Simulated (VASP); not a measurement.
A run of VASP 6.6.1:

INCAR

```
SYSTEM = Be3CdS2
PREC = Accurate
ENCUT = 600
EDIFF = 1E-7
ISMEAR = 0
SIGMA = 0.1
LREAL = .False.
LASPH = .True.
NELM = 120
ALGO = Normal
ISIF = 3
LWAVE = .False.
LCHARG = .False.
GGA = PE
IBRION = 2
NSW = 100
EDIFFG = -0.01
GGA_COMPAT = .False.
NELMIN = 4
```

KPOINTS

```
Automatic mesh
0
Gamma
  12 12 12
  0 0 0
```

File POSCAR:

```
Be3CdS2
1.0
    2.0378116729      1.1765311179      6.3465804881
   -2.0378116729      1.1765311179      6.3465804881
    0.0000000000     -2.3530622358      6.3465804881
Be Cd S
3 1 2
Direct
    0.0000000000      0.5000000000      0.0000000000
    0.5000000000      0.0000000000      0.0000000000
    0.0000000000      0.0000000000      0.5000000000
    0.0000000000      0.0000000000      0.0000000000
    0.5841938002      0.5841938002      0.5841938002
    0.4158061998      0.4158061998      0.4158061998
```

Potentials or basis: VASP PAW PBE potentials, release 64 (Be, Cd, S).

The run is started by

```sh
$ cat potpaw_PBE.64/Be/POTCAR potpaw_PBE.64/Cd/POTCAR potpaw_PBE.64/S/POTCAR > POTCAR
$ mpirun -np 1 vasp_std > vasp.out
```

Hardware: 1 thread of Oxide Virtual Turin-like Processor, with other jobs on the host.

Task: How long does it take, and how much memory?

Result: Wall time 83 min on 1 thread of Oxide Virtual Turin-like Processor, with other jobs on the host, peak memory 0.72 GiB. Counts: scf iterations 64, k points 189, ion steps 8.
